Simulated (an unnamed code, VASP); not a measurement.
**InB4Pt in VASP and in the unnamed code**

```
In B Pt
1.0
     3.90369    0.00000    0.00000
     0.00000    3.90369    0.00000
     0.00000    0.00000    4.40291
In B Pt
1 4 1
Direct
  0.00000 0.00000 0.00000
  0.00000 0.50000 0.82024
  0.50000 0.00000 0.82024
  0.00000 0.50000 0.17976
  0.50000 0.00000 0.17976
  0.00000 0.00000 0.50000
```

Alike in both runs: task relaxation of cell and atoms; functional PBE; k mesh 4 × 4 × 4; occupations gaussian, width 0.1 eV; no spin polarisation.

|  | VASP | unnamed code |
| --- | --- | --- |
| version | VASP 6.6.1 | unnamed code |
| potentials or method | VASP PAW PBE potentials, release 64 (In_d, B, Pt), cutoff 600 eV | scalar-relativistic, plane waves, PAW |
| valence electrons in the cell | 35 | 43 |

VASP gave:

- gap on the k mesh at the Fermi level, each at its own relaxed structure (eV): none
- relaxed volume (Å³/atom): 15.39
- relaxed cell length with the largest relative difference (Å): 4.325

Task: Estimate the unnamed code's values.

Result: gap on the k mesh at the Fermi level, each at its own relaxed structure (eV): none; relaxed volume (Å³/atom): 15.41; relaxed cell length with the largest relative difference (Å): 4.327.

A gap of «none» marks a metal or a gap that the smearing closes. VASP's potentials hold 35 valence electrons a cell and the unnamed code's 43, so a difference there can come from the potentials and not from the codes.

The k mesh is coarse, so the values compare programs but aren't converged. Spin-orbit coupling is off throughout. Noted on VASP's run: the volume moved by over 15 %.

How long it took:

|  | VASP | unnamed code |
| --- | --- | --- |
| wall time | not given | 49 s |
| run on | 1 core | 1 thread |
| processor | Intel Xeon Platinum 8259CL (Skylake/Cascade Lake) | Arm Neoverse N1 |
| launch command | `mpirun -np 1 vasp_std > vasp.out` | `dft run input.yaml --threads 1 --pin off --max-ram 2560MiB --backend cpu --events-out ev --progress --plain --runs-dir out` |

Each run was timed once on a shared host, so it is rough. The unnamed code's time covers its whole relaxation, of 9 steps. The unnamed code was a development build.
